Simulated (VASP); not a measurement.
**Te7Mo4 (a cell with a defect): single point with PBE+D3(BJ)**

System: Te7Mo4 (a cell with a defect).

```
Te Mo
1.0
     3.49516   -6.05380    0.00000
    -6.99033    0.00000    0.00000
     0.00000    0.00000   -7.62429
Te Mo
7 4
Direct
  0.62331 0.24661 0.23858
  0.16667 0.83333 0.23858
  0.66667 0.83333 0.23858
  0.16667 0.33333 0.76142
  0.66667 0.33333 0.76142
  0.16667 0.83333 0.76142
  0.66667 0.83333 0.76142
  0.00000 0.50000 0.00000
  0.50000 0.50000 0.00000
  0.00000 0.00000 0.00000
  0.50000 0.00000 0.00000
```

This cell differs from its parent crystal: atoms taken out, atom 1 moved 0.000 of the way to it and +0.525 Å across, host rigid.

| Quantity | Value |
| --- | --- |
| Program | VASP 6.6.1 |
| Task | single point |
| Functional | PBE |
| Dispersion | D3(BJ) |
| Potentials or basis | VASP PAW PBE potentials, release 64 (Te, Mo_sv) |
| Cutoff | 520 eV |
| k mesh | 6 × 6 × 4 |
| Occupations | gaussian, width 0.05 eV |
| Spin | no spin polarisation |

* Largest force: 6.746 eV/Å
* Dispersion energy per atom: -0.451 eV

Forces on the atoms (eV/Å):
```
Te  -5.034 -2.906 -3.423
Te   0.424  1.292 -0.316
Te   1.331 -0.279 -0.316
Te  -0.060 -0.034  0.011
Te  -0.426 -0.246  0.217
Te   0.083  0.534  0.272
Te   0.504 -0.196  0.272
Mo   0.668  0.264 -0.270
Mo   0.563  0.446 -0.270
Mo  -0.642 -0.371 -0.058
Mo   2.588  1.494  3.881
```

Levels at points of the mesh, in eV from the Fermi level:
| k point | band 46 | band 47 | band 48 | band 49 | band 50 | band 51 |
| --- | --- | --- | --- | --- | --- | --- |
| (0.00, 0.00, 0.00) | -0.57 | -0.41 | 0.20 | 0.26 | 1.08 | 1.11 |
| (0.50, 0.00, 0.00) | -0.58 | -0.50 | -0.19 | -0.05 | 0.47 | 0.84 |
| (0.00, 0.50, 0.00) | -0.65 | -0.51 | -0.16 | 0.03 | 0.54 | 0.93 |
| (0.00, 0.00, 0.50) | -0.38 | -0.15 | 0.09 | 0.28 | 1.08 | 1.12 |
| (0.50, 0.00, 0.50) | -0.54 | -0.46 | -0.13 | -0.08 | 0.47 | 0.98 |
| (0.00, 0.50, 0.50) | -0.66 | -0.39 | -0.12 | -0.03 | 0.55 | 1.04 |

Wall time 13 min on 1 thread of Intel(R) Xeon(R) 6975P-C (Granite Rapids) (shared host), peak memory 0.87 GiB.

Caveat: the cell carries a net charge on a neutralising background, which shifts energy and pressure; the cell differs from its parent crystal (atoms taken out, atom 1 moved 0.000 of the way to it and +0.525 Å across, host rigid); the cell is charged against a uniform background, so pressure and absolute levels hang on convention; spin-orbit coupling is left out, which moves the levels of the heavy elements.
